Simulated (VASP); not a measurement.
A run of VASP 6.6.1 is set up as follows.

INCAR

```
PREC = Accurate
ENCUT = 500
EDIFF = 1E-6
ISMEAR = -1
SIGMA = 0.1
LREAL = F
LASPH = T
NELM = 120
ALGO = Normal
ISIF = 2
LWAVE = F
LCHARG = F
GGA = PE
NBANDS = 8
GGA_COMPAT = F
```

The input KPOINTS:

```
regular mesh
0
Gamma
  18 18 18
```

POSCAR

```
Al
1.0
    0.0000000000      2.0204652336      2.0204652336
    2.0204652336      0.0000000000      2.0204652336
    2.0204652336      2.0204652336      0.0000000000
Al
1
Direct
    0.0000000000      0.0000000000      0.0000000000
```

Potentials or basis: VASP PAW PBE potentials, release 64 (Al).

The run is started by

```sh
$ cat potpaw_PBE.64/Al/POTCAR > POTCAR
$ mpirun -np 1 vasp_std > vasp.out
```

Problem. What does it give for the pressure?

Solution. 0.0 GPa.

Problem. Estimate the band gap on the k mesh.

Solution. Zero (an odd number of electrons rules out a gap without spin polarisation).

The PBE single point behind this took 31 s of wall time on one MPI rank of Intel Xeon 8259CL. The host was shared, so the time is rough.
